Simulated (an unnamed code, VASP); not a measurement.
# Two plane-wave programs on TaTe

```
Ta Te
1.0
     0.00000    3.11685    3.11685
     3.11685    0.00000    3.11685
     3.11685    3.11685    0.00000
Ta Te
1 1
Direct
  0.01283 0.98717 0.01283
  0.25000 0.25000 0.25000
```

Alike in both runs: task single point; functional PBEsol; k mesh 8 × 8 × 8; occupations gaussian, width 0.05 eV; collinear spin.

|  | VASP | unnamed code |
| --- | --- | --- |
| version | VASP 6.6.1 | unnamed code |
| potentials or method | VASP PAW PBE potentials, release 64 (Ta_pv, Te), cutoff 520 eV | scalar-relativistic, plane waves, PAW |
| valence electrons in the cell | 17 | 29 |

```csv
,VASP,unnamed code,unnamed code less VASP
gap on the k mesh at the Fermi level (eV),none,none,-
pressure (GPa),0.2,0.1,-0.10
"traceless stress, the component that is largest in VASP (GPa)",3.28,3.27,-0.009
rms of the force components (eV/Å),0.474,0.474,+0.0004
net moment per atom (μB),0.96,0.96,+0.003
size of the moment on the site where the two differ most (μB),1.30,1.12,-0.188
```

VASP's potentials were made for PBE, not for PBEsol. Site moments also hang on the region over which each program counts them. Atom by atom the forces differ by 0.000 eV/Å (rms over components). A gap of «none» marks a metal or a gap that the smearing closes. VASP's potentials hold 17 valence electrons a cell and the unnamed code's 29, so a difference there can come from the potentials and not from the codes.

Neither program's run includes spin-orbit coupling.
